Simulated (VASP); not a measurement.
# Ir (P6_3/mmc) in VASP: further runs, part 2 of 2

VASP 6.6.1.

## 3. Single point, LDA

This run uses another cell than the first one, of 13.30 Å³/atom.

The input, INCAR:

```
  PREC = Accurate
  ENCUT = 500
  EDIFF = 1E-6
  ISMEAR = 0
  SIGMA = 0.15
  LREAL = F
  LASPH = T
  NELM = 120
  ALGO = Normal
  ISIF = 2
  LWAVE = F
  LCHARG = F
  GGA = CA
  NBANDS = 16
  GGA_COMPAT = F
```

The input, KPOINTS:

```
Automatic mesh
0
Gamma
  18 18 10
```

The input, POSCAR:

```
Ir
1.0
    2.7593000000      0.0000000000      0.0000000000
   -1.3796500000      2.3896238966      0.0000000000
    0.0000000000      0.0000000000      4.0353000000
Ir
2
Direct
    0.6666666667      0.3333333333      0.7500000000
    0.3333333333      0.6666666667      0.2500000000
```

Potentials or basis: VASP PAW LDA potentials, release 64 (Ir).

Run with:

```sh
$ cat potpaw_LDA.64/Ir/POTCAR > POTCAR
$ mpirun -np 1 vasp_std > vasp.out
```

OUTCAR:

```text
PREC = Accurate
   ENCUT = 500
   EDIFF = 1E-6
   ISMEAR = 0
   LREAL = F
   LASPH = T
   NELM = 120
   ISIF = 2
   GGA = CA

 ion  position               nearest neighbor table
   1  0.667  0.333  0.750-   2 2.57   2 2.57   2 2.57   2 2.57   2 2.57   2 2.57
   2  0.333  0.667  0.250-   1 2.57   1 2.57   1 2.57   1 2.57   1 2.57   1 2.57

  LATTYP: Found a hexagonal cell.
 ALAT       =     2.7593000000
 C/A-ratio  =     1.4624361251

  Lattice vectors:

 A1 = (   2.7593000000,   0.0000000000,   0.0000000000)
 A2 = (  -1.3796500000,   2.3896238966,   0.0000000000)
 A3 = (   0.0000000000,   0.0000000000,   4.0353000000)

Analysis of symmetry for initial positions (statically):
=====================================================================
 Subroutine PRICEL returns:
 Original cell was already a primitive cell.

 Routine SETGRP: Setting up the symmetry group for a
 hexagonal supercell.

 Subroutine GETGRP returns: Found 24 space group operations
 (whereof 12 operations were pure point group operations)
 out of a pool of 24 trial point group operations.

The static configuration has the point symmetry D_3d.
 The point group associated with its full space group is D_6h.

Analysis of symmetry for dynamics (positions and initial velocities):
=====================================================================
 Subroutine PRICEL returns:
 Original cell was already a primitive cell.

 Routine SETGRP: Setting up the symmetry group for a
 hexagonal supercell.

 Subroutine GETGRP returns: Found 24 space group operations
 (whereof 12 operations were pure point group operations)
 out of a pool of 24 trial point group operations.

The dynamic configuration has the point symmetry D_3d.
 The point group associated with its full space group is D_6h.

 Subroutine INISYM returns: Found 24 space group operations
 (whereof 12 operations are pure point group operations),
 and found     1 'primitive' translations

----------------------------------------------------------------------------------------

                                     Primitive cell

  volume of cell :      26.6075

  direct lattice vectors                    reciprocal lattice vectors
     2.759300000  0.000000000  0.000000000     0.362410756  0.209237948  0.000000000
    -1.379650000  2.389623897  0.000000000     0.000000000  0.418475895  0.000000000
     0.000000000  0.000000000  4.035300000     0.000000000  0.000000000  0.247813050

  length of vectors
     2.759300000  2.759300000  4.035300000     0.418475895  0.418475895  0.247813050

  position of ions in fractional coordinates (direct lattice)
     0.666666667  0.333333333  0.750000000
     0.333333333  0.666666667  0.250000000

  ion indices of the primitive-cell ions
   primitive index   ion index
                 1           1
                 2           2

----------------------------------------------------------------------------------------

 KPOINTS: Automatic mesh

Automatic generation of k-mesh.
 Grid dimensions read from file:
 generate k-points for:   18   18   10

 Generating k-lattice:

  Cartesian coordinates                     Fractional coordinates (reciprocal lattice)
     0.020133931  0.011624330  0.000000000     0.055555556  0.000000000  0.000000000
     0.000000000  0.023248661  0.000000000     0.000000000  0.055555556  0.000000000
     0.000000000  0.000000000  0.024781305     0.000000000  0.000000000  0.100000000

  Length of vectors
     0.023248661  0.023248661  0.024781305

  Shift w.r.t. Gamma in fractional coordinates (k-lattice)
     0.000000000  0.000000000  0.000000000

 Subroutine IBZKPT returns following result:
 ===========================================

 Found    222 irreducible k-points:

 Following reciprocal coordinates:
            Coordinates               Weight
  0.000000  0.000000  0.000000      1.000000
  0.055556  0.000000  0.000000      6.000000
  0.111111  0.000000  0.000000      6.000000
  0.166667 -0.000000  0.000000      6.000000
  0.222222  0.000000  0.000000      6.000000
  0.277778  0.000000  0.000000      6.000000
[... 16 lines left out ...]
  0.333333  0.111111  0.000000     12.000000
  0.388889  0.111111  0.000000     12.000000
 [... further k-points ...]
   k-points           NKPTS =    222   k-points in BZ     NKDIM =    222   number of bands    NBANDS=     16
   number of dos      NEDOS =    301   number of ions     NIONS =      2
   total plane-waves  NPLWV =  12000
   dimension x,y,z NGX =    20 NGY =   20 NGZ =   30
   dimension x,y,z NGXF=    40 NGYF=   40 NGZF=   60
   ions per type =               2
   NGX,Y,Z   is equivalent  to a cutoff of  12.05, 12.05, 12.36 a.u.
   NGXF,Y,Z  is equivalent  to a cutoff of  24.10, 24.10, 24.72 a.u.
 SYSTEM =  unknown system
   PREC   = accura    normal or accurate (medium, high low for compatibility)
   ISTART =      0    job   : 0-new  1-cont  2-samecut
   ICHARG =      2    charge: 1-file 2-atom 10-const
   ISPIN  =      1    spin polarized calculation?
   LNONCOLLINEAR =      F non collinear calculations
   LSORBIT =      F    spin-orbit coupling
   LASPH  =      T    aspherical Exc in radial PAW
   ENCUT  =  500.0 eV  36.75 Ry    6.06 a.u.   5.03  5.03  7.36*2*pi/ulx,y,z
   NELM   =    120;   NELMIN=  2; NELMDL= -5     # of ELM steps
   EDIFF  = 0.1E-05   stopping-criterion for ELM
   LREAL  =      F    real-space projection
   EDIFFG = 0.1E-04   stopping-criterion for IOM
   NSW    =      0    number of steps for IOM
   IBRION =     -1    ionic relax: 0-MD 1-quasi-New 2-CG
   NFREE  =      0    steps in history (QN), initial steepest desc. (CG)
   ISIF   =      2    stress and relaxation
   ISYM   =      2    0-nonsym 1-usesym 2-fastsym
   POTIM  = 0.5000    time-step for ionic-motion
   TEBEG  =    0.0;   TEEND  =   0.0 temperature during run
   PSTRESS=    0.0 pullay stress
   NELECT =      18.0000    total number of electrons
   NUPDOWN=      -1.0000    fix difference up-down
   EMIN   =  10.00;   EMAX   =-10.00  energy-range for DOS
   EFERMI =   0.00;   METHOD = LEGACY
   ISMEAR =     0;   SIGMA  =   0.15  broadening in eV -4-tet -1-fermi 0-gaus
   EFERMI_NEDOS =   21; number of points for ismear=-14 and -15
   IALGO  =     38    algorithm
   IMIX   =      4    mixing-type and parameters
     AMIX     =   0.40;   BMIX     =  1.00
     AMIX_MAG =   1.60;   BMIX_MAG =  1.00
  volume/ion in A,a.u.               =      13.30        89.78
  Fermi-wavevector in a.u.,A,eV,Ry     =   1.437135  2.715791 28.100888  2.065357
  Thomas-Fermi vector in A             =   2.556246
   LORBIT       =      0    0 simple, 1 ext, 2 COOP (PROOUT), +10 PAW based schemes
   GGA     = CA    functional components
   LHFCALC =     F    Hartree Fock is set to
   AEXX    =    0.0000 exact exchange contribution
   IVDW    =     0    specifies the selected vdW correction
   LEPSILON=     F    determine dielectric tensor
   LRPA    =     F    only Hartree local field effects (RPA)
 non-spin polarized calculation
 Gauss-broadening in eV      SIGMA  =   0.15
  energy-cutoff  :      500.00
  volume of cell :       26.61
 maximum number of plane-waves:       695
 NGX is ok and might be reduce to    20

 number of electron      18.0000000 magnetization

 Free energy of the ion-electron system (eV)
  ---------------------------------------------------
  ext. energy  EPLUGINS =         0.00000000
  ---------------------------------------------------
  free energy    TOTEN  =       -20.13652861 eV

  energy without entropy =      -20.10628248  energy(sigma->0) =      -20.12140554

 E-fermi :  11.6335     XC(G=0): -14.4830

 val. band max:       11.6332236293   @ k =   0.3333   0.2222   0.4000
 cond. band min:      11.6344701407   @ k =   0.3333   0.1111   0.2000
 fundamental gap:      0.0012465115
 Fermi energy:        11.6335179265

 k-point     1 :       0.0000    0.0000    0.0000
  band No.  band energies     occupation
      1      -0.3404      2.00000
      2       2.7563      2.00000
      3       7.1822      2.00000
      4       7.1822      2.00000
      5       7.9681      2.00000
      6       7.9681      2.00000
[... 8 lines left out ...]
     15      29.4828      0.00000
     16      29.9279      0.00000
[... 419 lines left out ...]
 k-point    24 :       0.3889    0.1111    0.0000
  band No.  band energies     occupation
      1       3.5826      2.00000
      2       3.7143      2.00000
      3       4.0509      2.00000
      4       6.2751      2.00000
      5       6.7697      2.00000
      6       8.1522      2.00000
[... 8 lines left out ...]
     15      23.9085      0.00000
     16      25.7432      0.00000

 [... further k-points ...]
[... 5 lines left out ...]
  --------------------------------------------------------------------------------------
  -------------------------------------------------------------------------------------
  Total        2.4389219      2.4389219      9.5832591      0.0000000      0.0000000      0.0000000
  in kB      146.8602219    146.8602219    577.0580586      0.0000000      0.0000000      0.0000000
  external PRESSURE =     290.2595008 kB  Pullay stress =       0.0000000 kB

 VOLUME and BASIS-vectors are now :
 -----------------------------------------------------------------------------
  energy-cutoff  :      500.00
  volume of cell :       26.61
      direct lattice vectors                 reciprocal lattice vectors
     2.759300000  0.000000000  0.000000000     0.362410756  0.209237948  0.000000000
    -1.379650000  2.389623897  0.000000000     0.000000000  0.418475895  0.000000000
     0.000000000  0.000000000  4.035300000     0.000000000  0.000000000  0.247813050

 POSITION                                       TOTAL-FORCE (eV/Angst)
 -----------------------------------------------------------------------------------
      1.37965      0.79654      3.02648        -0.000000      0.000000      0.000000
     -0.00000      1.59308      1.00883         0.000000     -0.000000      0.000000
 -----------------------------------------------------------------------------------
    total drift:                               -0.000000      0.000000     -0.000000

  FREE ENERGIE OF THE ION-ELECTRON SYSTEM (eV)
  ---------------------------------------------------
  free  energy   TOTEN  =       -20.1365286143 eV

  energy  without entropy=      -20.1062824756  energy(sigma->0) =      -20.12140554
```

stdout:

```text
POSCAR found type information on POSCAR Ir
 POSCAR found :  1 types and       2 ions
 scaLAPACK will be used
 LDA part: xc-table for (Slater(with rela. corr.)+CA(PZ))
 , standard interpolation
 POSCAR, INCAR and KPOINTS ok, starting setup
 FFT: planning ... GRIDC
 FFT: planning ... GRID_SOFT
 FFT: planning ... GRID
 WAVECAR not read
 entering main loop
```

Run time: 58 s. Hardware: 1 thread of Intel Xeon (Emerald Rapids), shared host; peak memory 0.19 GiB.

Results:

* Free energy: -20.1365 eV
* Pressure: 29.0 GPa
* Band gap on the k mesh: zero (bands 9 and 10 overlap by 3.11 eV)

Stress tensor (GPa, compression positive):
```
14.69  0.00  0.00
 0.00 14.69  0.00
 0.00  0.00 57.71
```

Caveat: the stress differs along the axes, from 15 to 58 GPa; spin-orbit coupling is left out, which moves the levels of the heavy elements.

## 4. Single point, LDA

This run uses another cell than the first one, of 11.42 Å³/atom.

The input, INCAR:

```
PREC = Accurate ; ENCUT = 520
EDIFF = 1E-6 ; ISMEAR = 0
SIGMA = 0.15 ; LREAL = F
LASPH = T ; NELM = 80
ALGO = Normal ; ISIF = 2
LWAVE = F ; LCHARG = F
NBANDS = 16
```

The input, KPOINTS:

```
regular mesh
0
Gamma
  18 18 10
```

The input, POSCAR:

```
Ir
1.0
    2.5159000000      0.0000000000      0.0000000000
   -1.2579500000      2.1788333134      0.0000000000
    0.0000000000      0.0000000000      4.1669000000
Ir
2
Direct
    0.6666666667      0.3333333333      0.7500000000
    0.3333333333      0.6666666667      0.2500000000
```

Potentials or basis: VASP PAW LDA potentials, release 64 (Ir).

Run with:

```sh
$ cat potpaw_LDA.64/Ir/POTCAR > POTCAR
$ mpirun -np 1 vasp_std > vasp.out
```

OUTCAR:

```text
PREC = Accurate
   ENCUT = 520
   EDIFF = 1E-6
   ISMEAR = 0
   LREAL = F
   LASPH = T
   NELM = 80
   ISIF = 2

 ion  position               nearest neighbor table
   1  0.667  0.333  0.750-   2 2.54   2 2.54   2 2.54   2 2.54   2 2.54   2 2.54
   2  0.333  0.667  0.250-   1 2.54   1 2.54   1 2.54   1 2.54   1 2.54   1 2.54

  LATTYP: Found a hexagonal cell.
 ALAT       =     2.5159000000
 C/A-ratio  =     1.6562264001

  Lattice vectors:

 A1 = (   2.5159000000,   0.0000000000,   0.0000000000)
 A2 = (  -1.2579500000,   2.1788333134,   0.0000000000)
 A3 = (   0.0000000000,   0.0000000000,   4.1669000000)

Analysis of symmetry for initial positions (statically):
=====================================================================
 Subroutine PRICEL returns:
 Original cell was already a primitive cell.

 Routine SETGRP: Setting up the symmetry group for a
 hexagonal supercell.

 Subroutine GETGRP returns: Found 24 space group operations
 (whereof 12 operations were pure point group operations)
 out of a pool of 24 trial point group operations.

The static configuration has the point symmetry D_3d.
 The point group associated with its full space group is D_6h.

[... 156 lines left out ...]
  ext. energy  EPLUGINS =         0.00000000
  ---------------------------------------------------
  free energy    TOTEN  =       -18.72703018 eV

  energy without entropy =      -18.71047572  energy(sigma->0) =      -18.71875295

 E-fermi :  14.6597     XC(G=0): -15.4007

 val. band max:       14.6517902466   @ k =   0.3889   0.1667   0.1000
 cond. band min:      14.6671533289   @ k =   0.3889   0.1667   0.0000
 fundamental gap:      0.0153630822
 Fermi energy:        14.6597483246

 k-point     1 :       0.0000    0.0000    0.0000
  band No.  band energies     occupation
      1       0.9723      2.00000
      2       3.8256      2.00000
      3       8.8741      2.00000
      4       9.2855      2.00000
      5       9.2855      2.00000
      6      10.1656      2.00000
[... 433 lines left out ...]
      3       5.3446      2.00000
      4       8.8787      2.00000
      5       9.4842      2.00000
      6       9.6518      2.00000
[... 8 lines left out ...]
     15      27.2303      0.00000
     16      28.9233      0.00000

 [... further k-points ...]
[... 5 lines left out ...]
  --------------------------------------------------------------------------------------
  -------------------------------------------------------------------------------------
  Total       19.9583793     19.9583793     17.6344088      0.0000000      0.0000000      0.0000000
  in kB     1399.9270164   1399.9270164   1236.9183317      0.0000000      0.0000000      0.0000000
  external PRESSURE =    1345.5907882 kB  Pullay stress =       0.0000000 kB

 VOLUME and BASIS-vectors are now :
 -----------------------------------------------------------------------------
  energy-cutoff  :      520.00
  volume of cell :       22.84
      direct lattice vectors                 reciprocal lattice vectors
     2.515900000  0.000000000  0.000000000     0.397472078  0.229480611  0.000000000
    -1.257950000  2.178833313  0.000000000     0.000000000  0.458961222  0.000000000
     0.000000000  0.000000000  4.166900000     0.000000000  0.000000000  0.239986561

 POSITION                                       TOTAL-FORCE (eV/Angst)
 -----------------------------------------------------------------------------------
      1.25795      0.72628      3.12518        -0.000000      0.000000      0.000000
     -0.00000      1.45256      1.04173         0.000000     -0.000000      0.000000
 -----------------------------------------------------------------------------------
    total drift:                                0.000000     -0.000000     -0.000000

  FREE ENERGIE OF THE ION-ELECTRON SYSTEM (eV)
  ---------------------------------------------------
  free  energy   TOTEN  =       -18.7270301770 eV

  energy  without entropy=      -18.7104757231  energy(sigma->0) =      -18.71875295
```

OSZICAR:

```text
N       E                     dE             d eps       ncg     rms          rms(c)
DAV:   1     0.155905357704E+03    0.15591E+03   -0.85849E+03  7104   0.118E+03
DAV:   2    -0.161285314120E+02   -0.17203E+03   -0.15667E+03  7112   0.329E+02
DAV:   3    -0.197102982533E+02   -0.35818E+01   -0.35528E+01  9784   0.588E+01
DAV:   4    -0.197531417461E+02   -0.42843E-01   -0.42835E-01  8328   0.521E+00
DAV:   5    -0.197543942952E+02   -0.12525E-02   -0.12525E-02  9864   0.928E-01    0.408E+01
DAV:   6    -0.190033441153E+02    0.75105E+00   -0.47422E-01  9224   0.953E+00    0.200E+01
DAV:   7    -0.187397430296E+02    0.26360E+00   -0.27614E-01  9272   0.690E+00    0.184E+00
DAV:   8    -0.187277716894E+02    0.11971E-01   -0.19157E-02  8824   0.177E+00    0.918E-01
DAV:   9    -0.187270227050E+02    0.74898E-03   -0.33179E-04  8600   0.180E-01    0.775E-02
DAV:  10    -0.187270304738E+02   -0.77688E-05   -0.21820E-05  9528   0.388E-02    0.829E-03
DAV:  11    -0.187270301770E+02    0.29679E-06   -0.14051E-06  6968   0.149E-02
   1 F= -.18727030E+02 E0= -.18718753E+02  d E =-.165545E-01
```

stdout:

```text
POSCAR found type information on POSCAR Ir
 POSCAR found :  1 types and       2 ions
 scaLAPACK will be used
 LDA part: xc-table for (Slater(with rela. corr.)+CA(PZ))
 , standard interpolation
 POSCAR, INCAR and KPOINTS ok, starting setup
 FFT: planning ... GRIDC
 FFT: planning ... GRID_SOFT
 FFT: planning ... GRID
 WAVECAR not read
 entering main loop
```

Run time: 24 s. Hardware: 1 thread of Intel Xeon 6975P-C (Granite Rapids), shared host; peak memory 0.18 GiB.

Results:

```
Free energy            : -18.7270 eV
Pressure               : 134.6 GPa
Band gap on the k mesh : zero (bands 9 and 10 overlap by 4.95 eV)
```

Stress tensor (GPa, compression positive):
```
139.99   0.00   0.00
  0.00 139.99   0.00
  0.00   0.00 123.69
```

Caveat: the stress differs along the axes, from 124 to 140 GPa; spin-orbit coupling is left out, which moves the levels of the heavy elements.

## 5. Single point, LDA

This run uses another cell than the first one, of 11.62 Å³/atom.

The input, INCAR:

```
SYSTEM = Ir
  ALGO = Normal
  EDIFF = 1E-6
  ENCUT = 520
  GGA = CA
  ISIF = 2
  ISMEAR = 0
  LASPH = .True.
  LCHARG = .False.
  LREAL = .False.
  LWAVE = .False.
  NBANDS = 16
  NELM = 80
  PREC = Accurate
  SIGMA = 0.15
```

The input, KPOINTS:

```
k-points
0
Gamma
  18 18 10
  0 0 0
```

POSCAR: that of step 4 with these lines changed.

```diff
@@ -4,3 +4,3 @@
    -1.2579500000      2.1788333134      0.0000000000
-    0.0000000000      0.0000000000      4.1669000000
+    0.0000000000      0.0000000000      4.2400000000
 Ir
```

Run with:

```sh
$ cat potpaw_LDA.64/Ir/POTCAR > POTCAR
$ mpirun -np 1 vasp_std > vasp.out
```

Wall time 33 s (1 thread of Intel Xeon 8481C, shared host); peak memory 0.19 GiB.

It converged, with:

```yaml
Free_energy: -19.0039 eV
Pressure: 118.5 GPa
Band_gap_on_the_k_mesh: zero (bands 9 and 10 overlap by 4.95 eV)
```

Stress tensor (GPa, compression positive):
```
128.76   0.00   0.00
  0.00 128.76   0.00
  0.00   0.00  98.06
```

Levels at points of the mesh, in eV from the Fermi level:
```csv
k point,band 7,band 8,band 9,band 10,band 11,band 12
"(0.00, 0.00, 0.00)",-4.38,-2.75,-2.75,-1.62,0.47,0.47
"(0.50, 0.00, 0.00)",-4.15,1.27,1.48,1.96,4.08,5.83
"(0.00, 0.00, 0.50)",-5.23,-5.23,-0.51,-0.51,-0.51,-0.51
"(0.50, 0.00, 0.50)",-1.28,-1.28,1.76,1.76,2.60,2.60
```

Caveat: the stress differs along the axes, from 98 to 129 GPa; spin-orbit coupling is left out, which moves the levels of the heavy elements.

## 6. Summary

```csv
cell,cutoff (eV),gap on the mesh (eV),pressure (GPa)
"a = 2.651, b = 2.651, c = 4.035 Å, angles 90.0, 90.0, 120.0°, 2 atoms",520,none,75.7
"a = 2.759, b = 2.759, c = 4.035 Å, angles 90.0, 90.0, 120.0°, 2 atoms",500,none,29.0
"a = 2.516, b = 2.516, c = 4.167 Å, angles 90.0, 90.0, 120.0°, 2 atoms",520,none,134.6
"a = 2.516, b = 2.516, c = 4.240 Å, angles 90.0, 90.0, 120.0°, 2 atoms",520,none,118.5
```

Alike in all rows: task single point; level LDA; potentials or basis VASP PAW LDA potentials, release 64 (Ir); no spin polarisation; k mesh 18 × 18 × 10; smearing gaussian 0.15 eV.

Caveats: spin-orbit coupling is left out, which moves the levels of the heavy elements; the stress differs along the axes, from 61 to 105 GPa (at least some runs); the stress differs along the axes, from 15 to 58 GPa (at least some runs); the stress differs along the axes, from 124 to 140 GPa (at least some runs); the stress differs along the axes, from 98 to 129 GPa (at least some runs).

Total energies depend on the potentials used, so only differences within one code and one set of settings carry meaning.

The gap in the log of VASP goes by the Fermi energy; the results here count the filled bands.